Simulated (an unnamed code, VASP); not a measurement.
**RbZn: VASP beside the unnamed code**

The input POSCAR:

```
RbZn
1.0
    4.6250708925      0.0000000000      0.0000000000
    0.0000000000      4.6250708925      0.0000000000
    0.0000000000      0.0000000000      4.6250708925
Rb Zn
1 1
Direct
    0.0000000000      0.0000000000      0.0000000000
    0.5000000000      0.5000000000      0.5000000000
```

The input INCAR.step1:

```
ALGO     = Normal         # electronic algorithm
EDIFF    = 1E-4           # SCF threshold, eV
ENCUT    = 600            # plane-wave cutoff, eV
GGA      = PE             # functional
ISMEAR   = -1             # smearing method
LASPH    = T              # aspherical terms in the spheres
LCHARG   = F              # write CHGCAR
LREAL    = F              # projectors in reciprocal space
LWAVE    = T              # write WAVECAR
NELM     = 80             # most SCF steps
PREC     = Accurate       # precision mode
SIGMA    = 0.05           # smearing width, eV
```

INCAR.step2

```
ALGO     = Normal         # electronic algorithm
EDIFF    = 1E-6           # SCF threshold, eV
EDIFFG   = -0.005         # ionic threshold
ENCUT    = 600            # plane-wave cutoff, eV
IBRION   = 2              # ionic algorithm
ISIF     = 3              # what is computed and relaxed
ISMEAR   = -1             # smearing method
ISTART   = 1            
LASPH    = T              # aspherical terms in the spheres
LCHARG   = F              # write CHGCAR
LMIXTAU  = T            
LREAL    = F              # projectors in reciprocal space
LWAVE    = F              # write WAVECAR
METAGGA  = R2SCAN         # meta-GGA
NELM     = 80             # most SCF steps
NSW      = 70             # ionic steps
PREC     = Accurate       # precision mode
SIGMA    = 0.05           # smearing width, eV
```

The input KPOINTS:

```
k-points
0
Gamma
  9 9 9
```

Input for the unnamed code:

```yaml
crystal:
  lattice:
    - [4.6250708925, 0.0, 0.0]
    - [0.0, 4.6250708925, 0.0]
    - [0.0, 0.0, 4.6250708925]
  atoms:
    - { symbol: Rb, position: [0.0, 0.0, 0.0] }
    - { symbol: Zn, position: [0.5, 0.5, 0.5] }
kpoints:
  mp_grid: { grid: [9, 9, 9] }
scf:
  occupations: { method: fermi_dirac, width: 0.05 }
hamiltonian:
  xc: r2scan
  pseudopotentials: { kind: paw }
output:
  forces: true
  stress: true
relax:
  f_tol: 0.005
  max_steps: 50
  cell: {}
```

Alike in both runs: task relaxation of cell and atoms; functional r2SCAN; k mesh 9 × 9 × 9; occupations fermi-dirac, width 0.05 eV; no spin polarisation.

|  | VASP | unnamed code |
| --- | --- | --- |
| version | VASP 6.6.1 | unnamed code |
| potentials or method | VASP PAW PBE potentials, release 64 (Rb_sv, Zn) | PAW with the unnamed code's default frozen-core files, scalar-relativistic |
| plane-wave cutoff (eV) | 600 | 500 |
| valence electrons in the cell | 21 | 21 |

|  | VASP | unnamed code | unnamed code less VASP |
| --- | --- | --- | --- |
| relaxed volume (Å³/atom) | 41.33 | 41.30 | -0.034 |
| relaxed cell length with the largest relative difference (Å) | 4.356 | 4.355 | -0.0012 |

VASP's potentials were made for PBE, not for r2SCAN.

Noted on VASP's run: the volume moved by over 15 %.

How long it took:

|  | VASP | unnamed code |
| --- | --- | --- |
| wall time | not given | 25 s |
| run on | 1 core | 1 thread |
| processor | virtual AMD Turin | Arm Neoverse V2 |
| launch command | `mpirun -np 1 vasp_std > vasp.out` | `dft run input.yaml --threads 1 --pin off --max-ram 2048MiB --backend cpu --events-out ev --progress --plain --runs-dir out` |

Each time is that of a single run on a shared host, so it is rough. The unnamed code's time covers its whole relaxation, of 4 steps. The unnamed code was a development build. These times show the scale of the cost.
